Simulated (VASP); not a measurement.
Here is a VASP 6.6.1 calculation.

The input INCAR:

```
SYSTEM = WSe2
PREC = Accurate ; ENCUT = 400
EDIFF = 1E-6 ; ISMEAR = 0
SIGMA = 0.04 ; LREAL = .False.
LASPH = .True. ; NELM = 120
ALGO = Normal ; ISIF = 2
LWAVE = .False. ; LCHARG = .False.
LDIPOL = .True. ; IDIPOL = 3
DIPOL = 0.5 0.5 0.361 ; GGA = PS
IVDW = 12 ; NBANDS = 20
GGA_COMPAT = .False. ; NELMDL = -8
```

Contents of KPOINTS:

```
Automatic mesh
0
Gamma
  12 12 1
  0 0 0
```

The input POSCAR:

```
WSe2
1.0
    3.2924392197      0.0000000000      0.0000000000
   -1.6462196099      2.8513360047      0.0000000000
    0.0000000000      0.0000000000     25.0400000000
Se W
2 1
Direct
    0.6666666667      0.3333333333      0.2947146516
    0.6666666667      0.3333333333      0.4272523722
    0.3333333333      0.6666666667      0.3610195636
```

Potentials or basis: VASP PAW PBE potentials, release 64 (Se, W_sv).

Launch:

```bash
$ cat potpaw_PBE.64/Se/POTCAR potpaw_PBE.64/W_sv/POTCAR > POTCAR
$ mpirun -np 1 vasp_std > vasp.out
```

Question: Estimate the largest force.

Answer: 0.102 eV/Å.

Question: What does it give for the dispersion energy per atom?

Answer: -0.284 eV.

Question: Estimate the band gap on the k mesh.

Answer: 1.59 eV.

Forces in eV/Å, atoms in the order of the input:
```
Se   0.000  0.000 -0.075
Se   0.000  0.000  0.102
W    0.000  0.000 -0.027
```

Caveat: the PAW data sets were made with another functional, which shifts forces and pressure a little; spin-orbit coupling is left out, which moves the levels of the heavy elements.

Timing: the PBEsol+D3(BJ) single point behind this (3 atoms in its input) needed 3.7 min of wall time on one MPI rank of Intel Xeon 8481C. The host was shared, so the time is rough.
